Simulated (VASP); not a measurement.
Crystal: Co.

```
Co
1.0
     0.00000    1.66480    1.66480
     1.66480    0.00000    1.66480
     1.66480    1.66480    0.00000
Co
1
Direct
  0.00000 0.00000 0.00000
```

This cell differs from its parent crystal: volume scaled by 0.96.

Base run:

- Program: VASP 6.6.1
- Functional: LDA
- Potentials or basis: VASP PAW LDA potentials, release 64 (Co_sv)
- Cutoff: 600 eV
- k mesh: 18 × 18 × 18
- Occupations: fermi-dirac, width 0.1 eV
- Spin: no spin polarisation

Its results: pressure 10.6 GPa.

Problem. The run is repeated on the same cell with these changes: potentials or basis from VASP PAW LDA potentials, release 64 (Co_sv) to VASP PAW LDA potentials, release 64 (Co); cutoff from 600 eV to 520 eV; further incar settings from ALGO = Normal; EDIFF = 1e-06; NBANDS = 14 to ALGO = Normal; EDIFF = 1e-06; NBANDS = 10; valence electrons from 17 to 9. What comes out?

Solution. Pressure 12.9 GPa.

Caveats: the run has no spin polarisation.

Time and hardware: of two timed runs behind this (LDA single point), the shorter took 10 s of wall time and the longer 19 s, on one MPI rank of Intel Xeon Platinum 8375C (Ice Lake) or Intel Xeon Platinum 8488C (Sapphire Rapids). The hosts were shared with other jobs.
